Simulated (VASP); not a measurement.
Input of a VASP 6.6.1 run:

The input INCAR:

```
SYSTEM = Bi2AuBrO4
PREC = Accurate
ENCUT = 600
EDIFF = 1E-6
ISMEAR = -1
SIGMA = 0.1
LREAL = .False.
LASPH = .True.
NELM = 120
ALGO = Normal
ISIF = 2
LWAVE = .False.
LCHARG = .True.
GGA = PE
LELF = .True.
LVHAR = .True.
NBANDS = 46
GGA_COMPAT = .False.
```

KPOINTS

```
Automatic mesh
0
Gamma
  5 5 2
  0.5 0.5 0.5
```

File POSCAR:

```
Bi2AuBrO4
1.0
    3.8136040000     -0.0289300000      0.0178890000
   -0.0289300000      3.8549400000     -0.0266430000
    0.0423710000     -0.0631030000      8.9710650000
Bi O Br Au
2 4 1 1
Direct
    0.4921280000      0.4795600000      0.7201520000
    0.4964530000      0.5127710000      0.2814150000
    0.5162300000      0.9727890000      0.8347960000
    0.0017570000      0.5106900000      0.8706050000
    0.5212910000      0.0217000000      0.1557250000
    0.0227050000      0.4756780000      0.1734810000
    0.0127900000      0.9979680000      0.5102800000
    0.9764980000      0.0086610000      0.9983590000
```

Potentials or basis: VASP PAW PBE potentials, release 64 (Bi_d, O, Br, Au).

Command:

```console
$ cat potpaw_PBE.64/Bi_d/POTCAR potpaw_PBE.64/O/POTCAR potpaw_PBE.64/Br/POTCAR potpaw_PBE.64/Au/POTCAR > POTCAR
$ mpirun -np 1 vasp_std > vasp.out
```

Task: Estimate the band gap on the k mesh.

Result: Zero (bands 36 and 37 overlap by 0.14 eV).

Task: Predict the pressure.

Result: 7.0 GPa.

Task: Estimate the largest force.

Result: 1.872 eV/Å.

Stress tensor (GPa, compression positive):
```
8.52 1.06 1.10
1.06 7.33 0.17
1.10 0.17 5.21
```

Caveat: the cell stands under pressure; spin-orbit coupling is left out, which moves the levels of the heavy elements; forces of over 1 eV/Å act on the atoms, so gaps and moduli don't describe the material at rest.

The PBE single point behind this (8 atoms in its input) took 4.8 min of wall time on one MPI rank of Intel Xeon (Emerald Rapids). The host was shared, so the time is rough.
